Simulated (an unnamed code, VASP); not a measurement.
Two plane-wave programs on PtSe2

INCAR

```
PREC = Accurate
ENCUT = 450
EDIFF = 1E-7
ISMEAR = 0
SIGMA = 0.02
LREAL = F
LASPH = T
NELM = 120
ALGO = Normal
ISIF = 2
LWAVE = F
LCHARG = F
GGA = CA
IBRION = 2
NSW = 60
EDIFFG = -0.002
GGA_COMPAT = F
NELMIN = 4
```

KPOINTS

```
regular mesh
0
Gamma
  9 9 6
```

The input POSCAR:

```
PtSe2
1.0
    3.7169747668     -0.0000000029      0.0000000000
   -1.8584873809      3.2189945747      0.0000000000
    0.0000000000      0.0000000000      5.8210136965
Pt Se
1 2
Direct
    0.0000000000      0.0000000000      0.0000000000
    0.6666666667      0.3333333333      0.7748364635
    0.3333333333      0.6666666667      0.2251635365
```

Input for the unnamed code:

```yaml
crystal:
  lattice:
    - [3.7169747668, -2.9e-09, 0.0]
    - [-1.8584873809, 3.2189945747, 0.0]
    - [0.0, 0.0, 5.8210136965]
  atoms:
    - { symbol: Pt, position: [0.0, 0.0, 0.0] }
    - { symbol: Se, position: [0.6666666667, 0.3333333333, 0.7748364635] }
    - { symbol: Se, position: [0.3333333333, 0.6666666667, 0.2251635365] }
basis:
  ecutwfc: 420
kpoints:
  mp_grid: { grid: [9, 9, 6] }
hamiltonian:
  xc: lda
  pseudopotentials: { kind: paw, paw: { folder: soft_1 } }
scf:
  occupations: { method: gaussian, width: 0.02 }
output:
  forces: true
  stress: true
  eigenvalues: true
relax:
  adjacent_minimum: "off"
  f_tol: 0.002
  max_steps: 40
```

Change from the starting cell: strained cell.

Alike in both runs: task relaxation of the atoms; functional LDA; k mesh 9 × 9 × 6; occupations gaussian, width 0.02 eV; no spin polarisation.

|  | VASP | unnamed code |
| --- | --- | --- |
| version | VASP 6.6.1 | unnamed code |
| potentials or method | VASP PAW LDA potentials, release 64 (Pt, Se), cutoff 450 eV | scalar-relativistic, plane waves, PAW |
| valence electrons in the cell | 22 | 50 |

The unnamed code gave:

```
gap on the k mesh at the Fermi level, each at its own relaxed structure (eV) : 0.53
```

Question: Estimate VASP's values.

Answer: gap on the k mesh at the Fermi level, each at its own relaxed structure (eV): 0.52.

LDA's correlation is that of Perdew and Zunger in VASP and of Perdew and Wang (1992) in the unnamed code. VASP's potentials hold 22 valence electrons a cell and the unnamed code's 50, so a difference there can come from the potentials and not from the codes. The unnamed code's warnings: stress scf threshold loose.

Neither program's run includes spin-orbit coupling.

Time and hardware:

|  | unnamed code | VASP |
| --- | --- | --- |
| wall time | 8.1 s | not given |
| run on | 2 threads | 1 core |
| processor | Intel Xeon 6975P-C (Granite Rapids) | AMD EPYC 7R13 |
| launch command | `dft run input.yaml --threads 2 --pin off --max-ram 6144MiB --backend cpu --events-out ev --progress --plain --runs-dir out` | `mpirun -np 1 vasp_std > vasp.out` |

Each time is that of a single run on a host shared with other jobs, which can slow it. The unnamed code's time covers its whole relaxation, of 5 steps. The unnamed code was a development build. These times show the scale of the cost.
